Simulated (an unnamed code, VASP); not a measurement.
**Ta2N: VASP beside the unnamed code**

File INCAR:

```
ALGO = Normal
EDIFF = 1E-6
ENCUT = 520
GGA = PE
ISIF = 2
ISMEAR = 0
LASPH = True
LCHARG = True
LELF = True
LREAL = False
LVHAR = True
LWAVE = False
NBANDS = 50
NELM = 60
PREC = Accurate
SIGMA = 0.1
```

Contents of KPOINTS:

```
k-points
0
Gamma
  6 6 6
```

Contents of POSCAR:

```
Ta2N
1.0
    5.3145102829     -0.0442474828      0.0165822076
   -2.6955745856      4.5236704230     -0.0419614554
    0.0154633129     -0.0362557768      4.8385803305
Ta N
6 3
Direct
    0.6500071465      0.6616505498      0.7600794011
   -0.0017459683      0.3337727907      0.7507598047
    0.3407451904      0.0070096000      0.7591192398
    0.3334774645      0.3410334462      0.2659025940
    0.0016737383      0.6693376130      0.2509103768
    0.6705846843     -0.0006482113      0.2551245017
    0.6711933668      0.3355361584      0.5123251968
    0.3221353273      0.6578747824      0.4950735694
    0.0074634084      0.0066443365     -0.0064780902
```

Input for the unnamed code:

```yaml
crystal:
  lattice:
    - [5.3145102829, -0.0442474828, 0.0165822076]
    - [-2.6955745856, 4.523670423, -0.0419614554]
    - [0.0154633129, -0.0362557768, 4.8385803305]
  atoms:
    - { symbol: Ta, position: [0.6500071465, 0.6616505498, 0.7600794011] }
    - { symbol: Ta, position: [-0.0017459683, 0.3337727907, 0.7507598047] }
    - { symbol: Ta, position: [0.3407451904, 0.0070096, 0.7591192398] }
    - { symbol: Ta, position: [0.3334774645, 0.3410334462, 0.265902594] }
    - { symbol: Ta, position: [0.0016737383, 0.669337613, 0.2509103768] }
    - { symbol: Ta, position: [0.6705846843, -0.0006482113, 0.2551245017] }
    - { symbol: "N", position: [0.6711933668, 0.3355361584, 0.5123251968] }
    - { symbol: "N", position: [0.3221353273, 0.6578747824, 0.4950735694] }
    - { symbol: "N", position: [0.0074634084, 0.0066443365, -0.0064780902] }
basis:
  ecutwfc: 420
kpoints:
  mp_grid: { grid: [6, 6, 6] }
hamiltonian:
  xc: pbe
scf:
  occupations: { method: gaussian, width: 0.1 }
output:
  forces: true
  stress: true
  eigenvalues: true
```

Change from the starting cell: all atoms moved at random (sigma 0.04 Å), cell strained at random (1 %).

Alike in both runs: task single point; functional PBE; k mesh 6 × 6 × 6; occupations gaussian, width 0.1 eV; no spin polarisation.

|  | VASP | unnamed code |
| --- | --- | --- |
| version | VASP 6.6.1 | unnamed code |
| potentials or method | VASP PAW PBE potentials, release 64 (Ta_pv, N) | scalar-relativistic, plane waves, PAW |
| plane-wave cutoff (eV) | 520 | 420 |
| valence electrons in the cell | 81 | 93 |

```tsv
	VASP	unnamed code	unnamed code less VASP
gap on the k mesh at the Fermi level (eV)	none	none	-
pressure (GPa)	16.4	15.8	-0.60
traceless stress, the component that is largest in VASP (GPa)	-5.54	-5.56	-0.026
rms of the force components (eV/Å)	0.864	0.854	-0.0093
```

Atom by atom the forces differ by 0.012 eV/Å (rms over components). A gap of «none» marks a metal or a gap that the smearing closes. VASP's potentials hold 81 valence electrons a cell and the unnamed code's 93, so a difference there can come from the potentials and not from the codes.

Spin-orbit coupling is off throughout.

Time and hardware:

|  | VASP | unnamed code |
| --- | --- | --- |
| wall time | not given | 56 s |
| run on | 1 core | 2 threads |
| processor | Intel Xeon Platinum 8488C (Sapphire Rapids) | Intel Xeon at 2.5 GHz (Skylake/Cascade Lake) |
| launch command | `mpirun -np 1 vasp_std > vasp.out` | `dft run input.yaml --threads 2 --pin off --max-ram 5120MiB --backend cpu --events-out ev --progress --plain --runs-dir out` |

Each time is that of a single run on a shared host, so it is rough. A time includes anything else that the run computed. The unnamed code was a development build.
